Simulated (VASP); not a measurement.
Ge17H12: single point with PBEsol

Ge17H12, a wire with vacuum:

```
Ge H
1.0
    16.26346  -16.26346    0.00000
     0.00000    0.00000   23.00000
    -2.83780   -2.83780    0.00000
Ge H
17 12
Direct
  0.32754 0.50074 0.99925
  0.67233 0.50107 0.99995
  0.50023 0.31623 0.50039
  0.49990 0.56158 0.49979
  0.50022 0.25657 0.00045
  0.49981 0.50023 0.99986
  0.49983 0.74447 0.00186
  0.32757 0.56061 0.49917
  0.67232 0.56096 0.50003
  0.58562 0.37853 0.49956
  0.58660 0.62287 0.50118
  0.58658 0.43904 0.99960
  0.58571 0.68337 0.00128
  0.41463 0.37827 0.49970
  0.41314 0.62280 0.49775
  0.41326 0.43873 0.99972
  0.41401 0.68329 0.99757
  0.27255 0.46168 0.99847
  0.72727 0.46192 0.00094
  0.44594 0.21700 0.99996
  0.55426 0.21670 0.00022
  0.50017 0.78550 0.70004
  0.49939 0.78433 0.30864
  0.27277 0.59995 0.49938
  0.72718 0.60022 0.50028
  0.64100 0.33993 0.49999
  0.64115 0.72181 0.00056
  0.35951 0.33930 0.50001
  0.35842 0.72152 0.99881
```

- Program: VASP 6.6.1
- Task: single point
- Functional: PBEsol
- Potentials or basis: VASP PAW PBE potentials, release 64 (Ge_d, H)
- Cutoff: 520 eV
- k mesh: 1 × 1 × 8
- Occupations: fermi-dirac, width 0.05 eV
- Spin: no spin polarisation

- Largest force: 0.047 eV/Å
- Band gap on the k mesh: 1.47 eV

Forces in eV/Å, atoms in the order of the input:
```
Ge  -0.018  0.021  0.002
Ge   0.010 -0.016  0.002
Ge   0.005 -0.002 -0.014
Ge  -0.006  0.004  0.002
Ge  -0.005  0.008 -0.046
Ge   0.008 -0.005  0.001
Ge  -0.001  0.005  0.029
Ge  -0.015  0.015  0.014
Ge   0.018 -0.021 -0.004
Ge  -0.003 -0.004  0.004
Ge   0.013 -0.008 -0.001
Ge   0.017 -0.015  0.003
Ge  -0.003  0.007  0.003
Ge  -0.006  0.001 -0.009
Ge  -0.007  0.005 -0.012
Ge  -0.007  0.009  0.010
Ge  -0.004  0.000  0.003
H    0.013 -0.016  0.007
H   -0.013  0.017  0.008
H    0.011 -0.013  0.013
H   -0.009  0.009  0.014
H   -0.006 -0.005 -0.006
H    0.002  0.000 -0.008
H    0.010 -0.009 -0.014
H   -0.011  0.013 -0.007
H   -0.016  0.018  0.009
H   -0.017  0.015 -0.009
H    0.017 -0.016  0.013
H    0.021 -0.018 -0.006
```

Levels at points of the mesh, in eV from the valence-band top:
```tsv
k point	band 121	band 122	band 123	band 124	band 125	band 126	band 127	band 128	band 129	band 130
(0.00, 0.00, 0.00)	-0.95	-0.82	-0.76	-0.43	0.00	1.47	1.56	1.58	1.78	1.81
(0.00, 0.00, 0.50)	-2.00	-1.76	-1.64	-1.61	-1.61	2.03	2.23	2.29	2.30	2.31
```

It took 31 min on 8 MPI ranks on Intel(R) Xeon(R) Platinum 8375C CPU @ 2.90GHz (Ice Lake), on a shared host, peak memory 0.73 GiB a rank.

Caveat: the PAW data sets were made with another functional, which shifts forces and pressure a little.
